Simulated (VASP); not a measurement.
# LuH3 (P6/mmm) in VASP: single point with PBE

Aim: the single point of LuH3 with PBE.

All numbers are computed with VASP 6.6.1; they aren't measurements. Logs are shortened: lines on timing, memory, paths and dates and some standing lists are left out, and cuts for length are marked.

## 1. The cell of the first run

Symmetry: P6/mmm, No. 191, hexagonal system. Conventional cell: a = 3.805 Å, b = 3.805 Å, c = 6.963 Å, α = 90.00°, β = 90.00°, γ = 120.00°. Lu (site symmetry 6/mmm) has 24 H at 3.31 to 4.27 Å and 8 Lu at 3.48 to 3.80 Å within 4.4 Å. Lu (site symmetry 6/mmm) has 12 H at 2.05 Å within 2.7 Å. Within 2.1 Å of H (site symmetry 2mm) lie 5 H at 1.53 to 1.90 Å and 2 Lu at 2.05 Å.

The cell was built from a structure type or drawn by symmetry, and may not be a known phase.

## 2. Single point, PBE

Input file INCAR:

```
PREC = Accurate ; ENCUT = 520
EDIFF = 1E-7 ; ISMEAR = 0
SIGMA = 0.1 ; LREAL = F
LASPH = T ; NELM = 80
ALGO = Normal ; ISIF = 2
LWAVE = F ; LCHARG = F
GGA = PE ; NBANDS = 38
```

Input file KPOINTS:

```
regular mesh
0
Gamma
  6 6 4
```

Input file POSCAR:

```
LuH3
1.0
    3.8047499300      0.0000000000      0.0000000000
   -1.9023749700      3.2950100900      0.0000000000
    0.0000000000      0.0000000000      6.9629591000
Lu H
2 6
Direct
    0.0000000000      0.0000000000      0.5000000000
    0.0000000000      0.0000000000      0.0000000000
    0.5000000000      0.0000000000      0.8898328500
    0.0000000000      0.5000000000      0.8898328500
    0.5000000000      0.5000000000      0.8898328500
    0.5000000000      0.0000000000      0.1101671500
    0.0000000000      0.5000000000      0.1101671500
    0.5000000000      0.5000000000      0.1101671500
```

Potentials or basis: VASP PAW PBE potentials, release 64 (Lu, H).

Run with:

```sh
$ cat potpaw_PBE.64/Lu/POTCAR potpaw_PBE.64/H/POTCAR > POTCAR
$ mpirun -np 1 vasp_std > vasp.out
```

OUTCAR:

```text
PREC = Accurate
   ENCUT = 520
   EDIFF = 1E-7
   ISMEAR = 0
   LREAL = F
   LASPH = T
   NELM = 80
   ISIF = 2
   GGA = PE

 ion  position               nearest neighbor table
   1  0.000  0.000  0.500-   2 3.48   2 3.48
   2  0.000  0.000  0.000-   5 2.05   8 2.05   5 2.05   8 2.05   4 2.05   7 2.05   7 2.05   4 2.05
                             3 2.05   6 2.05   3 2.05   6 2.05   1 3.48   1 3.48
   3  0.500  0.000  0.890-   2 2.05   2 2.05
   4  0.000  0.500  0.890-   2 2.05   2 2.05
   5  0.500  0.500  0.890-   2 2.05   2 2.05
   6  0.500  0.000  0.110-   2 2.05   2 2.05
   7  0.000  0.500  0.110-   2 2.05   2 2.05
   8  0.500  0.500  0.110-   2 2.05   2 2.05

  LATTYP: Found a hexagonal cell.
 ALAT       =     3.8047499300
 C/A-ratio  =     1.8300701040

  Lattice vectors:

 A1 = (   3.8047499300,   0.0000000000,   0.0000000000)
 A2 = (  -1.9023749700,   3.2950100900,   0.0000000000)
 A3 = (   0.0000000000,   0.0000000000,   6.9629591000)

Analysis of symmetry for initial positions (statically):
=====================================================================
 Subroutine PRICEL returns:
 Original cell was already a primitive cell.

 Routine SETGRP: Setting up the symmetry group for a
 hexagonal supercell.

 Subroutine GETGRP returns: Found 24 space group operations
 (whereof 24 operations were pure point group operations)
 out of a pool of 24 trial point group operations.

The static configuration has the point symmetry D_6h.

Analysis of symmetry for dynamics (positions and initial velocities):
=====================================================================
 Subroutine PRICEL returns:
 Original cell was already a primitive cell.

 Routine SETGRP: Setting up the symmetry group for a
 hexagonal supercell.

 Subroutine GETGRP returns: Found 24 space group operations
 (whereof 24 operations were pure point group operations)
 out of a pool of 24 trial point group operations.

The dynamic configuration has the point symmetry D_6h.

 Subroutine INISYM returns: Found 24 space group operations
 (whereof 24 operations are pure point group operations),
 and found     1 'primitive' translations

----------------------------------------------------------------------------------------

                                     Primitive cell

  volume of cell :      87.2925

[... 100 lines left out ...]
   IBRION =     -1    ionic relax: 0-MD 1-quasi-New 2-CG
   NFREE  =      0    steps in history (QN), initial steepest desc. (CG)
   ISIF   =      2    stress and relaxation
   ISYM   =      2    0-nonsym 1-usesym 2-fastsym
   POTIM  = 0.5000    time-step for ionic-motion
   TEBEG  =    0.0;   TEEND  =   0.0 temperature during run
   PSTRESS=    0.0 pullay stress
   NELECT =      56.0000    total number of electrons
   NUPDOWN=      -1.0000    fix difference up-down
   EMIN   =  10.00;   EMAX   =-10.00  energy-range for DOS
   EFERMI =   0.00;   METHOD = LEGACY
   ISMEAR =     0;   SIGMA  =   0.10  broadening in eV -4-tet -1-fermi 0-gaus
   EFERMI_NEDOS =   21; number of points for ismear=-14 and -15
   IALGO  =     38    algorithm
   IMIX   =      4    mixing-type and parameters
     AMIX     =   0.40;   BMIX     =  1.00
     AMIX_MAG =   1.60;   BMIX_MAG =  1.00
  volume/ion in A,a.u.               =      10.91        73.63
  Fermi-wavevector in a.u.,A,eV,Ry     =   1.411926  2.668153 27.123691  1.993535
  Thomas-Fermi vector in A             =   2.533727
   LORBIT       =      0    0 simple, 1 ext, 2 COOP (PROOUT), +10 PAW based schemes
   GGA     = PE    functional components
   LHFCALC =     F    Hartree Fock is set to
   AEXX    =    0.0000 exact exchange contribution
   IVDW    =     0    specifies the selected vdW correction
   LEPSILON=     F    determine dielectric tensor
   LRPA    =     F    only Hartree local field effects (RPA)
 non-spin polarized calculation
 Gauss-broadening in eV      SIGMA  =   0.10
  energy-cutoff  :      520.00
  volume of cell :       87.29
 maximum number of plane-waves:      2376
   NGX = 15   NGY = 15   NGZ = 25

 number of electron      55.9999969 magnetization

 Free energy of the ion-electron system (eV)
  ---------------------------------------------------
  ext. energy  EPLUGINS =         0.00000000
  ---------------------------------------------------
  free energy    TOTEN  =       -25.39928160 eV

  energy without entropy =      -25.38178404  energy(sigma->0) =      -25.39053282

 E-fermi :   1.4231     XC(G=0):  -9.8960

 val. band max:        1.3818877894   @ k =   0.3333   0.3333   0.2500
 cond. band min:       1.4265525857   @ k =   0.1667  -0.0000   0.5000
 fundamental gap:      0.0446647963
 Fermi energy:         1.4231249379

 k-point     1 :       0.0000    0.0000    0.0000
  band No.  band energies     occupation
      1     -56.4572      2.00000
      2     -53.6197      2.00000
      3     -27.0760      2.00000
      4     -26.9696      2.00000
      5     -26.9696      2.00000
      6     -24.5650      2.00000
[... 850 lines left out ...]
     37       7.3725      0.00000
     38       7.6278      0.00000

------------------------ aborting loop because EDIFF is reached ----------------------------------------

  FORCE on cell =-STRESS in cart. coord.  units (eV):
  Direction    XX          YY          ZZ          XY          YZ          ZX
  --------------------------------------------------------------------------------------
  -------------------------------------------------------------------------------------
  Total        4.1581666      4.1581666     -4.2170038     -0.0000000      0.0000000      0.0000000
  in kB       76.3195432     76.3195430    -77.3994474     -0.0000001      0.0000000      0.0000000
  external PRESSURE =      25.0798796 kB  Pullay stress =       0.0000000 kB

 VOLUME and BASIS-vectors are now :
 -----------------------------------------------------------------------------
  energy-cutoff  :      520.00
  volume of cell :       87.29
      direct lattice vectors                 reciprocal lattice vectors
     3.804749930  0.000000000  0.000000000     0.262829363  0.151744604  0.000000000
    -1.902374970  3.295010090  0.000000000     0.000000000  0.303489207  0.000000000
     0.000000000  0.000000000  6.962959100     0.000000000  0.000000000  0.143617101

 POSITION                                       TOTAL-FORCE (eV/Angst)
 -----------------------------------------------------------------------------------
      0.00000      0.00000      3.48148        -0.000000     -0.000000      0.000000
      0.00000      0.00000      0.00000        -0.000000     -0.000000      0.000000
      1.90237      0.00000      6.19587        -0.000000     -0.000000      0.060544
     -0.95119      1.64751      6.19587        -0.000000     -0.000000      0.060544
      0.95119      1.64751      6.19587        -0.000000     -0.000000      0.060544
      1.90237      0.00000      0.76709         0.000000      0.000000     -0.060544
     -0.95119      1.64751      0.76709         0.000000      0.000000     -0.060544
      0.95119      1.64751      0.76709         0.000000     -0.000000     -0.060544
 -----------------------------------------------------------------------------------
    total drift:                               -0.000000      0.000000      0.000000

  FREE ENERGIE OF THE ION-ELECTRON SYSTEM (eV)
  ---------------------------------------------------
  free  energy   TOTEN  =       -25.3992815952 eV

  energy  without entropy=      -25.3817840448  energy(sigma->0) =      -25.39053282
```

OSZICAR:

```text
N       E                     dE             d eps       ncg     rms          rms(c)
DAV:   1     0.380388817440E+03    0.38039E+03   -0.21368E+04  2276   0.470E+03
DAV:   2     0.192388226937E+02   -0.36115E+03   -0.34392E+03  1908   0.685E+02
DAV:   3    -0.251937371355E+02   -0.44433E+02   -0.43541E+02  1778   0.147E+02
DAV:   4    -0.299770993019E+02   -0.47834E+01   -0.47292E+01  2626   0.375E+01
DAV:   5    -0.301347543832E+02   -0.15766E+00   -0.15746E+00  2182   0.638E+00    0.110E+01
DAV:   6    -0.254625611776E+02    0.46722E+01   -0.17391E+01  2504   0.394E+01    0.398E+00
DAV:   7    -0.253885522965E+02    0.74009E-01   -0.15029E+00  2590   0.119E+01    0.170E+00
DAV:   8    -0.253963575085E+02   -0.78052E-02   -0.29725E-01  2302   0.594E+00    0.573E-01
DAV:   9    -0.253981132518E+02   -0.17557E-02   -0.33320E-02  2382   0.173E+00    0.296E-01
DAV:  10    -0.253993291737E+02   -0.12159E-02   -0.92545E-03  2430   0.638E-01    0.105E-01
DAV:  11    -0.253992713512E+02    0.57823E-04   -0.14086E-03  2520   0.244E-01    0.565E-02
DAV:  12    -0.253992837778E+02   -0.12427E-04   -0.18334E-04  2158   0.149E-01    0.187E-02
DAV:  13    -0.253992823219E+02    0.14559E-05   -0.88228E-05  2304   0.666E-02    0.737E-03
DAV:  14    -0.253992820679E+02    0.25400E-06   -0.71818E-06  2184   0.220E-02    0.382E-03
DAV:  15    -0.253992818352E+02    0.23267E-06   -0.25980E-06  2262   0.113E-02    0.219E-03
DAV:  16    -0.253992816087E+02    0.22649E-06   -0.30682E-07  1704   0.386E-03    0.295E-04
DAV:  17    -0.253992815952E+02    0.13511E-07   -0.29210E-08  1092   0.157E-03
   1 F= -.25399282E+02 E0= -.25390533E+02  d E =-.174976E-01
```

stdout:

```text
POSCAR found type information on POSCAR LuH
 POSCAR found :  2 types and       8 ions
 scaLAPACK will be used
 LDA part: xc-table for (Slater+PW92), standard interpolation
 POSCAR, INCAR and KPOINTS ok, starting setup
 FFT: planning ... GRIDC
 FFT: planning ... GRID_SOFT
 FFT: planning ... GRID
 WAVECAR not read
 entering main loop
```

It took 2.6 min on 1 thread of AMD EPYC 7R13, shared host; peak memory 0.2 GiB.

What came out:

- Free energy: -25.3993 eV
- Pressure: 2.5 GPa
- Largest force: 0.061 eV/Å
- Band gap on the k mesh: zero (bands 28 and 29 overlap by 0.26 eV)

Forces on the atoms (eV/Å):
```
Lu   0.000  0.000  0.000
Lu   0.000  0.000  0.000
H    0.000  0.000  0.061
H    0.000  0.000  0.061
H    0.000  0.000  0.061
H    0.000  0.000 -0.061
H    0.000  0.000 -0.061
H    0.000  0.000 -0.061
```

Caveat: spin-orbit coupling is left out, which moves the levels of the heavy elements.
